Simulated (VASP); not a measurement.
# Mn2I (I4/mmm) in VASP: single point with PBE

Aim: the single point of Mn2I with PBE.

Everything below comes from runs of VASP 6.6.1. Logs are shortened: lines on timing, memory, paths and dates and some standing lists are left out, and cuts for length are marked.

### 1 The cell of the first run

Symmetry: I4/mmm, No. 139, tetragonal system. Conventional cell: a = 3.143 Å, b = 3.143 Å, c = 14.723 Å, α = 90.00°, β = 90.00°, γ = 90.00°. Mn (site symmetry 4mm) has 8 Mn at 3.11 to 3.14 Å and 4 I at 3.41 Å within 4.1 Å. Within 4.1 Å of I (site symmetry 4/mmm) lie 4 I at 3.14 Å and 8 Mn at 3.41 Å.

### 2 Single point, PBE

File INCAR:

```
  PREC = Accurate
  ENCUT = 520
  EDIFF = 1E-6
  ISMEAR = 1
  SIGMA = 0.0427
  LREAL = False
  LASPH = True
  NELM = 60
  ALGO = Normal
  ISIF = 2
  LWAVE = False
  LCHARG = False
  GGA = PE
  NBANDS = 24
```

File KPOINTS:

```
regular mesh
0
Gamma
  8 8 8
```

File POSCAR:

```
Mn2I
1.0
    0.0000000000      3.1431630000      0.0000000000
    3.1431630000      0.0000000000      0.0000000000
    1.5715820000      1.5715820000     -7.3614740000
Mn I
2 1
Direct
    0.3240000000      0.3240000000      0.3520000000
    0.6760000000      0.6760000000      0.6480000000
    0.0000000000      0.0000000000      0.0000000000
```

Potentials or basis: VASP PAW PBE potentials, release 64 (Mn_pv, I).

Started as:

```console
$ cat potpaw_PBE.64/Mn_pv/POTCAR potpaw_PBE.64/I/POTCAR > POTCAR
$ mpirun -np 1 vasp_std > vasp.out
```

OUTCAR:

```text
PREC = Accurate
   ENCUT = 520
   EDIFF = 1E-6
   ISMEAR = 1
   LREAL = False
   LASPH = True
   NELM = 60
   ISIF = 2
   GGA = PE

 ion  position               nearest neighbor table
   1  0.324  0.324  0.352-   2 3.11   2 3.11   2 3.11   2 3.11
   2  0.676  0.676  0.648-   1 3.11   1 3.11   1 3.11   1 3.11
   3  0.000  0.000  0.000-

  LATTYP: Found a body centered tetragonal cell.
 ALAT       =     3.1431630000
 C/A-ratio  =     4.6841185137

  Lattice vectors:

 A1 = (  -1.5715820000,   1.5715810000,   7.3614740000)
 A2 = (   1.5715810000,  -1.5715820000,   7.3614740000)
 A3 = (   1.5715820000,   1.5715820000,  -7.3614740000)

Analysis of symmetry for initial positions (statically):
=====================================================================
 Subroutine PRICEL returns:
 Original cell was already a primitive cell.

 Routine SETGRP: Setting up the symmetry group for a
 body centered tetragonal supercell.

 Subroutine GETGRP returns: Found 16 space group operations
 (whereof 16 operations were pure point group operations)
 out of a pool of 16 trial point group operations.

The static configuration has the point symmetry D_4h.

Analysis of symmetry for dynamics (positions and initial velocities):
=====================================================================
 Subroutine PRICEL returns:
 Original cell was already a primitive cell.

 Routine SETGRP: Setting up the symmetry group for a
 body centered tetragonal supercell.

 Subroutine GETGRP returns: Found 16 space group operations
 (whereof 16 operations were pure point group operations)
 out of a pool of 16 trial point group operations.

The dynamic configuration has the point symmetry D_4h.

 Subroutine INISYM returns: Found 16 space group operations
 (whereof 16 operations are pure point group operations),
 and found     1 'primitive' translations

----------------------------------------------------------------------------------------

                                     Primitive cell

  volume of cell :      72.7275

  direct lattice vectors                    reciprocal lattice vectors
     0.000000000  3.143163000  0.000000000     0.000000000  0.318150856  0.067921202
     3.143163000  0.000000000  0.000000000     0.318150856  0.000000000  0.067921202
     1.571582000  1.571582000 -7.361474000     0.000000000  0.000000000 -0.135842360

  length of vectors
     3.143163000  3.143163000  7.689670956     0.325320238  0.325320238  0.135842360

  position of ions in fractional coordinates (direct lattice)
     0.324000000  0.324000000  0.352000000
     0.676000000  0.676000000  0.648000000
     0.000000000  0.000000000  0.000000000

  ion indices of the primitive-cell ions
   primitive index   ion index
                 1           1
                 2           2
                 3           3

----------------------------------------------------------------------------------------

 KPOINTS: regular mesh

Automatic generation of k-mesh.
 Grid dimensions read from file:
 generate k-points for:    8    8    8

 Generating k-lattice:

  Cartesian coordinates                     Fractional coordinates (reciprocal lattice)
     0.000000000  0.039768857  0.008490150     0.125000000  0.000000000  0.000000000
     0.039768857  0.000000000  0.008490150     0.000000000  0.125000000  0.000000000
     0.000000000  0.000000000 -0.016980295     0.000000000  0.000000000  0.125000000

  Length of vectors
     0.040665030  0.040665030  0.016980295

  Shift w.r.t. Gamma in fractional coordinates (k-lattice)
     0.000000000  0.000000000  0.000000000

 Subroutine IBZKPT returns following result:
 ===========================================

 Found     59 irreducible k-points:

 Following reciprocal coordinates:
            Coordinates               Weight
  0.000000  0.000000  0.000000      1.000000
  0.125000  0.000000  0.000000      8.000000
  0.250000  0.000000  0.000000      8.000000
  0.375000  0.000000  0.000000      8.000000
  0.500000  0.000000  0.000000      4.000000
  0.125000  0.125000  0.000000      8.000000
[... 16 lines left out ...]
  0.250000  0.000000  0.125000      4.000000
  0.375000  0.000000  0.125000      8.000000
 [... further k-points ...]
   k-points           NKPTS =     59   k-points in BZ     NKDIM =     59   number of bands    NBANDS=     24
   number of dos      NEDOS =    301   number of ions     NIONS =      3
   total plane-waves  NPLWV =  34560
   dimension x,y,z NGX =    24 NGY =   24 NGZ =   60
   dimension x,y,z NGXF=    48 NGYF=   48 NGZF=  120
   ions per type =               2   1
   NGX,Y,Z   is equivalent  to a cutoff of  12.69, 12.69, 12.97 a.u.
   NGXF,Y,Z  is equivalent  to a cutoff of  25.39, 25.39, 25.94 a.u.
 SYSTEM =  unknown system
   PREC   = accura    normal or accurate (medium, high low for compatibility)
   ISTART =      0    job   : 0-new  1-cont  2-samecut
   ICHARG =      2    charge: 1-file 2-atom 10-const
   ISPIN  =      1    spin polarized calculation?
   LNONCOLLINEAR =      F non collinear calculations
   LSORBIT =      F    spin-orbit coupling
   LASPH  =      T    aspherical Exc in radial PAW
   ENCUT  =  520.0 eV  38.22 Ry    6.18 a.u.   5.84  5.84 14.30*2*pi/ulx,y,z
   NELM   =     60;   NELMIN=  2; NELMDL= -5     # of ELM steps
   EDIFF  = 0.1E-05   stopping-criterion for ELM
   LREAL  =      F    real-space projection
   EDIFFG = 0.1E-04   stopping-criterion for IOM
   NSW    =      0    number of steps for IOM
   IBRION =     -1    ionic relax: 0-MD 1-quasi-New 2-CG
   NFREE  =      0    steps in history (QN), initial steepest desc. (CG)
   ISIF   =      2    stress and relaxation
   ISYM   =      2    0-nonsym 1-usesym 2-fastsym
   POTIM  = 0.5000    time-step for ionic-motion
   TEBEG  =    0.0;   TEEND  =   0.0 temperature during run
   PSTRESS=    0.0 pullay stress
   NELECT =      33.0000    total number of electrons
   NUPDOWN=      -1.0000    fix difference up-down
   EMIN   =  10.00;   EMAX   =-10.00  energy-range for DOS
   EFERMI =   0.00;   METHOD = LEGACY
   ISMEAR =     1;   SIGMA  =   0.04  broadening in eV -4-tet -1-fermi 0-gaus
   EFERMI_NEDOS =   21; number of points for ismear=-14 and -15
   IALGO  =     38    algorithm
   IMIX   =      4    mixing-type and parameters
     AMIX     =   0.40;   BMIX     =  1.00
     AMIX_MAG =   1.60;   BMIX_MAG =  1.00
  volume/ion in A,a.u.               =      24.24       163.60
  Fermi-wavevector in a.u.,A,eV,Ry     =   1.257998  2.377271 21.532022  1.582559
  Thomas-Fermi vector in A             =   2.391629
   LORBIT       =      0    0 simple, 1 ext, 2 COOP (PROOUT), +10 PAW based schemes
   GGA     = PE    functional components
   LHFCALC =     F    Hartree Fock is set to
   AEXX    =    0.0000 exact exchange contribution
   IVDW    =     0    specifies the selected vdW correction
   LEPSILON=     F    determine dielectric tensor
   LRPA    =     F    only Hartree local field effects (RPA)
 non-spin polarized calculation
 Methfessel and Paxton  Order N= 1 SIGMA  =   0.04
  energy-cutoff  :      520.00
  volume of cell :       72.73
 maximum number of plane-waves:      1992
   NGX = 11   NGY = 11   NGZ = 29

 number of electron      33.0000010 magnetization

 Free energy of the ion-electron system (eV)
  ---------------------------------------------------
  ext. energy  EPLUGINS =         0.00000000
  ---------------------------------------------------
  free energy    TOTEN  =       -12.47019740 eV

  energy without entropy =      -12.46957844  energy(sigma->0) =      -12.46999108

 E-fermi :   5.4023     XC(G=0): -10.0935

 val. band max:        5.4017590965   @ k =  -0.1250  -0.1250   0.3750
 cond. band min:       5.4024980152   @ k =  -0.3750   0.3750   0.1250
 fundamental gap:      0.0007389187
 Fermi energy:         5.4023275264

 k-point     1 :       0.0000    0.0000    0.0000
  band No.  band energies     occupation
      1     -42.2698      2.00000
      2     -42.2468      2.00000
      3     -42.2468      2.00000
      4     -42.2401      2.00000
      5     -42.2341      2.00000
      6     -42.2341      2.00000
[... 16 lines left out ...]
     23       8.7850      0.00000
     24      11.4159      0.00000

 k-point     2 :       0.1250    0.0000    0.0000
  band No.  band energies     occupation
      1     -42.2690      2.00000
      2     -42.2528      2.00000
      3     -42.2460      2.00000
      4     -42.2388      2.00000
      5     -42.2384      2.00000
      6     -42.2343      2.00000
[... 16 lines left out ...]
     23       9.5284      0.00000
     24      11.8354      0.00000

 k-point     3 :       0.2500    0.0000    0.0000
  band No.  band energies     occupation
      1     -42.2687      2.00000
      2     -42.2642      2.00000
      3     -42.2467      2.00000
      4     -42.2438      2.00000
      5     -42.2392      2.00000
      6     -42.2348      2.00000
[... 16 lines left out ...]
     23       9.8993      0.00000
     24      11.3292      0.00000

 k-point     4 :       0.3750    0.0000    0.0000
  band No.  band energies     occupation
      1     -42.2742      2.00000
      2     -42.2734      2.00000
      3     -42.2492      2.00000
      4     -42.2418      2.00000
      5     -42.2409      2.00000
      6     -42.2361      2.00000
[... 16 lines left out ...]
     23       8.8609      0.00000
     24      10.2592      0.00000

 k-point     5 :       0.5000    0.0000    0.0000
  band No.  band energies     occupation
      1     -42.2775      2.00000
      2     -42.2775      2.00000
      3     -42.2459      2.00000
      4     -42.2458      2.00000
      5     -42.2382      2.00000
      6     -42.2382      2.00000
[... 16 lines left out ...]
     23       7.4819      0.00000
     24       9.8361      0.00000

 k-point     6 :       0.1250    0.1250    0.0000
  band No.  band energies     occupation
      1     -42.2683      2.00000
      2     -42.2525      2.00000
      3     -42.2513      2.00000
      4     -42.2392      2.00000
      5     -42.2378      2.00000
      6     -42.2377      2.00000
[... 16 lines left out ...]
     23      10.1685      0.00000
     24      13.0700      0.00000
[... 379 lines left out ...]
 k-point    21 :       0.5000    0.5000    0.0000
  band No.  band energies     occupation
      1     -42.2775      2.00000
      2     -42.2775      2.00000
      3     -42.2592      2.00000
      4     -42.2592      2.00000
      5     -42.2497      2.00000
      6     -42.2497      2.00000
[... 16 lines left out ...]
     23       8.8451      0.00000
     24      10.0195      0.00000

 k-point    22 :       0.0000    0.0000    0.1250
  band No.  band energies     occupation
      1     -42.2698      2.00000
      2     -42.2468      2.00000
      3     -42.2468      2.00000
      4     -42.2401      2.00000
      5     -42.2342      2.00000
      6     -42.2342      2.00000
[... 16 lines left out ...]
     23       9.8719      0.00000
     24      11.4150      0.00000

 k-point    23 :       0.2500    0.0000    0.1250
  band No.  band energies     occupation
      1     -42.2687      2.00000
      2     -42.2642      2.00000
      3     -42.2467      2.00000
      4     -42.2438      2.00000
      5     -42.2392      2.00000
      6     -42.2348      2.00000
[... 16 lines left out ...]
     23      10.2958      0.00000
     24      10.8199      0.00000

 k-point    24 :       0.3750    0.0000    0.1250
  band No.  band energies     occupation
      1     -42.2742      2.00000
      2     -42.2734      2.00000
      3     -42.2492      2.00000
      4     -42.2418      2.00000
      5     -42.2409      2.00000
      6     -42.2361      2.00000
[... 16 lines left out ...]
     23       9.2300      0.00000
     24      10.9216      0.00000

 [... further k-points ...]

------------------------ aborting loop because EDIFF is reached ----------------------------------------

  FORCE on cell =-STRESS in cart. coord.  units (eV):
  Direction    XX          YY          ZZ          XY          YZ          ZX
  --------------------------------------------------------------------------------------
  -------------------------------------------------------------------------------------
  Total       -5.2180669     -5.2180669    -11.0080162     -0.0000000      0.0000007      0.0000007
  in kB     -114.9533511   -114.9533511   -242.5051978     -0.0000000      0.0000165      0.0000165
  external PRESSURE =    -157.4706333 kB  Pullay stress =       0.0000000 kB

 VOLUME and BASIS-vectors are now :
 -----------------------------------------------------------------------------
  energy-cutoff  :      520.00
  volume of cell :       72.73
      direct lattice vectors                 reciprocal lattice vectors
     0.000000000  3.143163000  0.000000000     0.000000000  0.318150856  0.067921202
     3.143163000  0.000000000  0.000000000     0.318150856  0.000000000  0.067921202
     1.571582000  1.571582000 -7.361474000     0.000000000  0.000000000 -0.135842360

 POSITION                                       TOTAL-FORCE (eV/Angst)
 -----------------------------------------------------------------------------------
      1.57158      1.57158     -2.59124         0.000000      0.000000     -2.038305
      3.14316      3.14316     -4.77024        -0.000000     -0.000000      2.038305
      0.00000      0.00000      0.00000         0.000000      0.000000      0.000000
 -----------------------------------------------------------------------------------
    total drift:                                0.000000      0.000000      0.000000

  FREE ENERGIE OF THE ION-ELECTRON SYSTEM (eV)
  ---------------------------------------------------
  free  energy   TOTEN  =       -12.4701973973 eV

  energy  without entropy=      -12.4695784360  energy(sigma->0) =      -12.46999108
```

Wall time 91 s (1 thread of AMD EPYC 7R13 (Zen 3), shared host); peak memory 0.2 GiB.

What came out:

| Item | Value |
| --- | --- |
| Free energy | -12.4702 eV |
| Pressure | -15.7 GPa |
| Largest force | 2.038 eV/Å |
| Band gap on the k mesh | zero (an odd number of electrons rules out a gap without spin polarisation) |

Forces on the atoms (eV/Å):
```
Mn   0.000  0.000 -2.038
Mn   0.000  0.000  2.038
I    0.000  0.000  0.000
```

Levels at points of the mesh, in eV from the Fermi level:
```tsv
k point	band 12	band 13	band 14	band 15	band 16	band 17	band 18	band 19	band 20	band 21
(0.00, 0.00, 0.00)	-0.70	-0.40	-0.40	-0.18	-0.18	-0.07	0.30	0.52	0.79	0.79
(0.50, 0.00, 0.00)	-0.52	-0.51	-0.31	-0.26	-0.22	0.33	0.36	0.48	1.14	1.26
(0.50, 0.50, 0.00)	-1.12	-0.94	-0.59	-0.29	-0.17	0.19	0.29	0.73	0.73	2.14
(0.00, 0.00, 0.50)	-0.69	-0.58	-0.58	0.02	0.30	0.37	0.37	0.38	0.38	0.52
```

Caveat: the stress differs along the axes, from -24 to -11 GPa; spin-orbit coupling is left out, which moves the levels of the heavy elements; the run has no spin polarisation; forces of over 1 eV/Å act on the atoms, so gaps and moduli don't describe the material at rest. Spin polarisation is off, so any magnetic state and its effect on volume and gap are missing.
